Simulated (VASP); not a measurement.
# GaN (F-43m) in VASP: notebook

GaN is run at these levels: PBE; tasks: single point.

All numbers are computed with VASP 6.6.1; they aren't measurements. Logs are shortened: lines on timing, memory, paths and dates and some standing lists are left out, and cuts for length are marked.

## Step 1: The cell of the first run

It takes space group F-43m (No. 216, cubic). The conventional cell has a = 4.548 Å, b = 4.548 Å, c = 4.548 Å, α = 90.00°, β = 90.00°, γ = 90.00°. Within 2.6 Å of Ga (site symmetry -43m) lie 4 N at 1.97 Å. N (site symmetry -43m) has 4 Ga at 1.97 Å within 2.6 Å.

## Step 2: Single point, PBE

INCAR

```
PREC = Accurate ; ENCUT = 600
EDIFF = 1E-6 ; ISMEAR = 0
SIGMA = 0.01 ; LREAL = F
LASPH = T ; NELM = 120
ALGO = Normal ; ISIF = 2
LWAVE = F ; LCHARG = F
GGA = PE ; NBANDS = 16
GGA_COMPAT = F
```

KPOINTS

```
regular mesh
0
Gamma
  10 10 10
```

POSCAR

```
GaN
1.0
    0.0000000000      2.2742385013      2.2742385013
    2.2742385013      0.0000000000      2.2742385013
    2.2742385013      2.2742385013      0.0000000000
Ga N
1 1
Direct
    0.0000000000      0.0000000000      0.0000000000
    0.2500000000      0.2500000000      0.2500000000
```

Potentials or basis: VASP PAW PBE potentials, release 64 (Ga_d, N).

Started as:

```console
$ cat potpaw_PBE.64/Ga_d/POTCAR potpaw_PBE.64/N/POTCAR > POTCAR
$ mpirun -np 1 vasp_std > vasp.out
```

OUTCAR:

```text
PREC = Accurate
   ENCUT = 600
   EDIFF = 1E-6
   ISMEAR = 0
   LREAL = F
   LASPH = T
   NELM = 120
   ISIF = 2
   GGA = PE

 ion  position               nearest neighbor table
   1  0.000  0.000  0.000-   2 1.97   2 1.97   2 1.97   2 1.97
   2  0.250  0.250  0.250-   1 1.97   1 1.97   1 1.97   1 1.97

  LATTYP: Found a face centered cubic cell.
 ALAT       =     4.5484770026

  Lattice vectors:

 A1 = (   0.0000000000,   2.2742385013,   2.2742385013)
 A2 = (   2.2742385013,   0.0000000000,   2.2742385013)
 A3 = (   2.2742385013,   2.2742385013,   0.0000000000)

Analysis of symmetry for initial positions (statically):
=====================================================================
 Subroutine PRICEL returns:
 Original cell was already a primitive cell.

 Routine SETGRP: Setting up the symmetry group for a
 face centered cubic supercell.

 Subroutine GETGRP returns: Found 24 space group operations
 (whereof 24 operations were pure point group operations)
 out of a pool of 48 trial point group operations.

The static configuration has the point symmetry T_d .

Analysis of symmetry for dynamics (positions and initial velocities):
=====================================================================
 Subroutine PRICEL returns:
 Original cell was already a primitive cell.

 Routine SETGRP: Setting up the symmetry group for a
 face centered cubic supercell.

 Subroutine GETGRP returns: Found 24 space group operations
 (whereof 24 operations were pure point group operations)
 out of a pool of 48 trial point group operations.

The dynamic configuration has the point symmetry T_d .

 Subroutine INISYM returns: Found 24 space group operations
 (whereof 24 operations are pure point group operations),
 and found     1 'primitive' translations

----------------------------------------------------------------------------------------

                                     Primitive cell

  volume of cell :      23.5255

  direct lattice vectors                    reciprocal lattice vectors
     0.000000000  2.274238501  2.274238501    -0.219853810  0.219853810  0.219853810
     2.274238501  0.000000000  2.274238501     0.219853810 -0.219853810  0.219853810
     2.274238501  2.274238501  0.000000000     0.219853810  0.219853810 -0.219853810

  length of vectors
     3.216258933  3.216258933  3.216258933     0.380797970  0.380797970  0.380797970

  position of ions in fractional coordinates (direct lattice)
     0.000000000  0.000000000  0.000000000
     0.250000000  0.250000000  0.250000000

  ion indices of the primitive-cell ions
   primitive index   ion index
                 1           1
                 2           2

----------------------------------------------------------------------------------------

 KPOINTS: regular mesh

Automatic generation of k-mesh.
 Grid dimensions read from file:
 generate k-points for:   10   10   10

 Generating k-lattice:

  Cartesian coordinates                     Fractional coordinates (reciprocal lattice)
    -0.021985381  0.021985381  0.021985381     0.100000000  0.000000000  0.000000000
     0.021985381 -0.021985381  0.021985381     0.000000000  0.100000000  0.000000000
     0.021985381  0.021985381 -0.021985381     0.000000000  0.000000000  0.100000000

  Length of vectors
     0.038079797  0.038079797  0.038079797

  Shift w.r.t. Gamma in fractional coordinates (k-lattice)
     0.000000000  0.000000000  0.000000000

 Subroutine IBZKPT returns following result:
 ===========================================

 Found     47 irreducible k-points:

 Following reciprocal coordinates:
            Coordinates               Weight
  0.000000  0.000000  0.000000      1.000000
  0.100000  0.000000  0.000000      8.000000
  0.200000  0.000000  0.000000      8.000000
  0.300000  0.000000  0.000000      8.000000
  0.400000  0.000000  0.000000      8.000000
  0.500000  0.000000  0.000000      4.000000
[... 16 lines left out ...]
  0.300000  0.300000  0.000000      6.000000
  0.400000  0.300000  0.000000     24.000000
 [... further k-points ...]
   k-points           NKPTS =     47   k-points in BZ     NKDIM =     47   number of bands    NBANDS=     16
   number of dos      NEDOS =    301   number of ions     NIONS =      2
   total plane-waves  NPLWV =  21952
   dimension x,y,z NGX =    28 NGY =   28 NGZ =   28
   dimension x,y,z NGXF=    56 NGYF=   56 NGZF=   56
   ions per type =               1   1
   NGX,Y,Z   is equivalent  to a cutoff of  14.47, 14.47, 14.47 a.u.
   NGXF,Y,Z  is equivalent  to a cutoff of  28.95, 28.95, 28.95 a.u.
 SYSTEM =  unknown system
   PREC   = accura    normal or accurate (medium, high low for compatibility)
   ISTART =      0    job   : 0-new  1-cont  2-samecut
   ICHARG =      2    charge: 1-file 2-atom 10-const
   ISPIN  =      1    spin polarized calculation?
   LNONCOLLINEAR =      F non collinear calculations
   LSORBIT =      F    spin-orbit coupling
   LASPH  =      T    aspherical Exc in radial PAW
   ENCUT  =  600.0 eV  44.10 Ry    6.64 a.u.   6.42  6.42  6.42*2*pi/ulx,y,z
   NELM   =    120;   NELMIN=  2; NELMDL= -5     # of ELM steps
   EDIFF  = 0.1E-05   stopping-criterion for ELM
   LREAL  =      F    real-space projection
   EDIFFG = 0.1E-04   stopping-criterion for IOM
   NSW    =      0    number of steps for IOM
   IBRION =     -1    ionic relax: 0-MD 1-quasi-New 2-CG
   NFREE  =      0    steps in history (QN), initial steepest desc. (CG)
   ISIF   =      2    stress and relaxation
   ISYM   =      2    0-nonsym 1-usesym 2-fastsym
   POTIM  = 0.5000    time-step for ionic-motion
   TEBEG  =    0.0;   TEEND  =   0.0 temperature during run
   PSTRESS=    0.0 pullay stress
   NELECT =      18.0000    total number of electrons
   NUPDOWN=      -1.0000    fix difference up-down
   EMIN   =  10.00;   EMAX   =-10.00  energy-range for DOS
   EFERMI =   0.00;   METHOD = LEGACY
   ISMEAR =     0;   SIGMA  =   0.01  broadening in eV -4-tet -1-fermi 0-gaus
   EFERMI_NEDOS =   21; number of points for ismear=-14 and -15
   IALGO  =     38    algorithm
   IMIX   =      4    mixing-type and parameters
     AMIX     =   0.40;   BMIX     =  1.00
     AMIX_MAG =   1.60;   BMIX_MAG =  1.00
  volume/ion in A,a.u.               =      11.76        79.38
  Fermi-wavevector in a.u.,A,eV,Ry     =   1.497337  2.829557 30.504523  2.242019
  Thomas-Fermi vector in A             =   2.609238
   LORBIT       =      0    0 simple, 1 ext, 2 COOP (PROOUT), +10 PAW based schemes
   GGA     = PE    functional components
   LHFCALC =     F    Hartree Fock is set to
   AEXX    =    0.0000 exact exchange contribution
   IVDW    =     0    specifies the selected vdW correction
   LEPSILON=     F    determine dielectric tensor
   LRPA    =     F    only Hartree local field effects (RPA)
 non-spin polarized calculation
 Gauss-broadening in eV      SIGMA  =   0.01
  energy-cutoff  :      600.00
  volume of cell :       23.53
 maximum number of plane-waves:       801
 NGX is ok and might be reduce to    28
   NGX = 13   NGY = 13   NGZ = 13

 number of electron      18.0000002 magnetization

 Free energy of the ion-electron system (eV)
  ---------------------------------------------------
  ext. energy  EPLUGINS =         0.00000000
  ---------------------------------------------------
  free energy    TOTEN  =       -12.15504172 eV

  energy without entropy =      -12.15504172  energy(sigma->0) =      -12.15504172

 E-fermi :   5.0765     XC(G=0): -11.5208

 val. band max:        4.9868813592   @ k =   0.0000   0.0000   0.0000
 cond. band min:       6.5339356181   @ k =   0.0000   0.0000   0.0000
 fundamental gap:      1.5470542589
 Fermi energy:         5.0765164887

 k-point     1 :       0.0000    0.0000    0.0000
  band No.  band energies     occupation
      1     -10.7166      2.00000
      2      -8.4361      2.00000
      3      -8.4361      2.00000
      4      -8.4361      2.00000
      5      -8.1432      2.00000
      6      -8.1432      2.00000
[... 8 lines left out ...]
     15      23.6341      0.00000
     16      23.6341      0.00000

 k-point     2 :       0.1000    0.0000    0.0000
  band No.  band energies     occupation
      1     -10.6131      2.00000
      2      -8.4236      2.00000
      3      -8.4236      2.00000
      4      -8.3951      2.00000
      5      -8.1444      2.00000
      6      -8.1444      2.00000
[... 8 lines left out ...]
     15      22.3531      0.00000
     16      22.3531      0.00000

 k-point     3 :       0.2000    0.0000    0.0000
  band No.  band energies     occupation
      1     -10.3564      2.00000
      2      -8.3945      2.00000
      3      -8.3945      2.00000
      4      -8.2260      2.00000
      5      -8.1432      2.00000
      6      -8.1432      2.00000
[... 8 lines left out ...]
     15      21.5946      0.00000
     16      21.5946      0.00000

 k-point     4 :       0.3000    0.0000    0.0000
  band No.  band energies     occupation
      1     -10.0930      2.00000
      2      -8.3687      2.00000
      3      -8.3687      2.00000
      4      -8.1306      2.00000
      5      -8.1306      2.00000
      6      -7.8257      2.00000
[... 8 lines left out ...]
     15      22.0420      0.00000
     16      22.0420      0.00000

 k-point     5 :       0.4000    0.0000    0.0000
  band No.  band energies     occupation
      1      -9.9421      2.00000
      2      -8.3576      2.00000
      3      -8.3576      2.00000
      4      -8.1099      2.00000
      5      -8.1099      2.00000
      6      -7.2340      2.00000
[... 8 lines left out ...]
     15      23.3731      0.00000
     16      23.3731      0.00000

 k-point     6 :       0.5000    0.0000    0.0000
  band No.  band energies     occupation
      1      -9.8997      2.00000
      2      -8.3555      2.00000
      3      -8.3555      2.00000
      4      -8.0995      2.00000
      5      -8.0995      2.00000
      6      -6.8954      2.00000
[... 8 lines left out ...]
     15      24.3221      0.00000
     16      24.3221      0.00000

 k-point     7 :       0.1000    0.1000    0.0000
  band No.  band energies     occupation
      1     -10.5791      2.00000
      2      -8.4123      2.00000
      3      -8.4123      2.00000
      4      -8.3962      2.00000
      5      -8.1524      2.00000
      6      -8.1365      2.00000
[... 8 lines left out ...]
     15      23.6046      0.00000
     16      24.3182      0.00000

 k-point     8 :       0.2000    0.1000    0.0000
  band No.  band energies     occupation
      1     -10.3752      2.00000
      2      -8.3927      2.00000
      3      -8.3821      2.00000
      4      -8.2829      2.00000
      5      -8.1470      2.00000
      6      -8.1297      2.00000
[... 8 lines left out ...]
     15      23.3573      0.00000
     16      23.5002      0.00000

 k-point     9 :       0.3000    0.1000    0.0000
  band No.  band energies     occupation
      1     -10.1195      2.00000
      2      -8.3698      2.00000
      3      -8.3525      2.00000
      4      -8.1824      2.00000
      5      -8.1179      2.00000
      6      -7.9097      2.00000
[... 8 lines left out ...]
     15      22.5333      0.00000
     16      23.4501      0.00000
[... 172 lines left out ...]
 k-point    19 :       0.5000    0.2000    0.0000
  band No.  band energies     occupation
      1      -9.8326      2.00000
      2      -8.3396      2.00000
      3      -8.2843      2.00000
      4      -8.1797      2.00000
      5      -8.0959      2.00000
      6      -6.7853      2.00000
[... 8 lines left out ...]
     15      24.9361      0.00000
     16      25.2836      0.00000

 k-point    20 :      -0.4000    0.2000    0.0000
  band No.  band energies     occupation
      1      -9.8266      2.00000
      2      -8.3446      2.00000
      3      -8.2899      2.00000
      4      -8.1520      2.00000
      5      -8.1180      2.00000
      6      -6.6683      2.00000
[... 8 lines left out ...]
     15      23.3686      0.00000
     16      24.9576      0.00000

 k-point    21 :      -0.3000    0.2000    0.0000
  band No.  band energies     occupation
      1      -9.8808      2.00000
      2      -8.3464      2.00000
      3      -8.3065      2.00000
      4      -8.1489      2.00000
      5      -8.1440      2.00000
      6      -7.1069      2.00000
[... 8 lines left out ...]
     15      21.9940      0.00000
     16      25.2782      0.00000

 k-point    22 :      -0.2000    0.2000    0.0000
  band No.  band energies     occupation
      1     -10.0127      2.00000
      2      -8.3533      2.00000
      3      -8.3403      2.00000
      4      -8.1633      2.00000
      5      -8.1501      2.00000
      6      -7.6567      2.00000
[... 8 lines left out ...]
     15      22.0811      0.00000
     16      25.2069      0.00000

 k-point    23 :       0.3000    0.3000    0.0000
  band No.  band energies     occupation
      1      -9.9372      2.00000
      2      -8.2935      2.00000
      3      -8.2614      2.00000
      4      -8.2614      2.00000
      5      -8.0968      2.00000
      6      -7.6337      2.00000
[... 8 lines left out ...]
     15      26.7563      0.00000
     16      26.9878      0.00000

 k-point    24 :       0.4000    0.3000    0.0000
  band No.  band energies     occupation
      1      -9.8392      2.00000
      2      -8.3123      2.00000
      3      -8.2297      2.00000
      4      -8.2296      2.00000
      5      -8.0873      2.00000
      6      -7.1863      2.00000
[... 8 lines left out ...]
     15      26.8470      0.00000
     16      27.1162      0.00000

 [... further k-points ...]

------------------------ aborting loop because EDIFF is reached ----------------------------------------

  FORCE on cell =-STRESS in cart. coord.  units (eV):
  Direction    XX          YY          ZZ          XY          YZ          ZX
  --------------------------------------------------------------------------------------
  -------------------------------------------------------------------------------------
  Total       -0.0061807     -0.0061807     -0.0061807      0.0000000      0.0000000      0.0000000
  in kB       -0.4209322     -0.4209322     -0.4209322      0.0000000      0.0000000      0.0000000
  external PRESSURE =      -0.4209322 kB  Pullay stress =       0.0000000 kB

 VOLUME and BASIS-vectors are now :
 -----------------------------------------------------------------------------
  energy-cutoff  :      600.00
  volume of cell :       23.53
      direct lattice vectors                 reciprocal lattice vectors
     0.000000000  2.274238501  2.274238501    -0.219853810  0.219853810  0.219853810
     2.274238501  0.000000000  2.274238501     0.219853810 -0.219853810  0.219853810
     2.274238501  2.274238501  0.000000000     0.219853810  0.219853810 -0.219853810

 POSITION                                       TOTAL-FORCE (eV/Angst)
 -----------------------------------------------------------------------------------
      0.00000      0.00000      0.00000        -0.000000      0.000000     -0.000000
      1.13712      1.13712      1.13712         0.000000     -0.000000      0.000000
 -----------------------------------------------------------------------------------
    total drift:                                0.000000      0.000000      0.000000

  FREE ENERGIE OF THE ION-ELECTRON SYSTEM (eV)
  ---------------------------------------------------
  free  energy   TOTEN  =       -12.1550417199 eV

  energy  without entropy=      -12.1550417199  energy(sigma->0) =      -12.15504172
```

Wall time 35 s (1 thread of Oxide Virtual Turin-like, shared host); peak memory 0.14 GiB.

Results:

```
Free energy            : -12.1550 eV
Pressure               : 0.0 GPa
Band gap on the k mesh : 1.55 eV
```

## Step 3: Single point, PBE

INCAR

```
SYSTEM = GaN
PREC     = Accurate       ! precision mode
ENCUT    = 600            ! plane-wave cutoff, eV
EDIFF    = 1E-6           ! SCF threshold, eV
ISMEAR   = 0              ! smearing method
SIGMA    = 0.01           ! smearing width, eV
LREAL    = Auto         
LASPH    = .TRUE.         ! aspherical terms in the spheres
NELM     = 120            ! most SCF steps
ALGO     = Normal         ! electronic algorithm
ISIF     = 2              ! what is computed and relaxed
LWAVE    = .FALSE.        ! write WAVECAR
LCHARG   = .FALSE.        ! write CHGCAR
GGA      = PE             ! functional
NBANDS   = 166            ! bands
GGA_COMPAT= .FALSE.
```

KPOINTS

```
Automatic mesh
0
Gamma
  2 2 2
  0.5 0.5 0.5
```

POSCAR

```
GaN
1.0
   -4.5484770027     -4.5484770027      4.5484770027
    4.5484770027     -4.5484770027     -4.5484770027
    4.5484770027      4.5484770027      4.5484770027
Ga N
16 16
Direct
    0.2500000000      0.5000000000      0.2500000000
    0.0000000000      0.5000000000      0.5000000000
    0.5000000000      0.2500000000      0.2500000000
    0.2500000000      0.2500000000      0.5000000000
    0.0000000000      0.2500000000      0.7500000000
    0.7500000000      0.5000000000      0.7500000000
    0.5000000000      0.5000000000      0.0000000000
    0.0000000000      0.7500000000      0.2500000000
    0.7500000000      0.0000000000      0.2500000000
    0.5000000000      0.0000000000      0.5000000000
    0.2500000000      0.0000000000      0.7500000000
    0.0000000000      0.0000000000      0.0000000000
    0.7500000000      0.2500000000      0.0000000000
    0.7500000000      0.7500000000      0.5000000000
    0.5000000000      0.7500000000      0.7500000000
    0.2500000000      0.7500000000      0.0000000000
    0.2500000000      0.7500000000      0.2500000000
    0.0000000000      0.7500000000      0.5000000000
    0.5000000000      0.5000000000      0.2500000000
    0.2500000000      0.5000000000      0.5000000000
    0.0000000000      0.5000000000      0.7500000000
    0.7500000000      0.7500000000      0.7500000000
    0.5000000000      0.7500000000      0.0000000000
    0.0000000000      0.0000000000      0.2500000000
    0.7500000000      0.2500000000      0.2500000000
    0.5000000000      0.2500000000      0.5000000000
    0.2500000000      0.2500000000      0.7500000000
    0.0000000000      0.2500000000      0.0000000000
    0.7500000000      0.5000000000      0.0000000000
    0.7500000000      0.0000000000      0.5000000000
    0.5000000000      0.0000000000      0.7500000000
    0.2500000000      0.0000000000      0.0000000000
```

Potentials or basis: VASP PAW PBE potentials, release 64 (Ga_d, N).

Started as:

```console
$ cat potpaw_PBE.64/Ga_d/POTCAR potpaw_PBE.64/N/POTCAR > POTCAR
$ mpirun -np 1 vasp_std > vasp.out
```

Run time: 13 min. Hardware: 1 thread of Oxide Virtual Turin-like, shared host; peak memory 0.56 GiB.

It converged, with:

```
Free energy            : -194.5163 eV
Pressure               : -0.1 GPa
Band gap on the k mesh : 3.55 eV
```

Levels at points of the mesh, in eV from the valence-band top:
```csv
k point,band 142,band 143,band 144,band 145,band 146,band 147
"(0.25, 0.25, 0.25)",-0.04,-0.04,-0.04,4.35,4.35,4.35
```

Caveat: a shifted mesh leaves out Γ, where band edges can lie.

## Step 4: Single point, PBE

INCAR

```
ALGO = Normal
EDIFF = 1E-6
ENCUT = 600
GGA = PE
GGA_COMPAT = F
ISIF = 2
ISMEAR = 0
ISYM = 0
LASPH = T
LCHARG = F
LREAL = Auto
LWAVE = F
NBANDS = 166
NELM = 120
PREC = Accurate
SIGMA = 0.01
```

KPOINTS is that of step 3.

POSCAR is that of step 3.

Started as:

```console
$ cat potpaw_PBE.64/Ga_d/POTCAR potpaw_PBE.64/N/POTCAR > POTCAR
$ mpirun -np 1 vasp_std > vasp.out
```

It took 21 min on 1 thread of Oxide Virtual Turin-like, shared host; peak memory 0.63 GiB.

The run converged. Its results:

| Item | Value |
| --- | --- |
| Free energy | -194.5163 eV |
| Pressure | 0.0 GPa |
| Band gap on the k mesh | 3.55 eV |

Levels at points of the mesh, in eV from the valence-band top:
```tsv
k point	band 140	band 141	band 142	band 143	band 144	band 145	band 146	band 147	band 148	band 149
(0.25, 0.25, 0.25)	-0.04	-0.04	-0.04	-0.04	-0.04	4.35	4.35	4.35	4.35	5.77
```

Caveat: a shifted mesh leaves out Γ, where band edges can lie. A k mesh can miss the band edges.
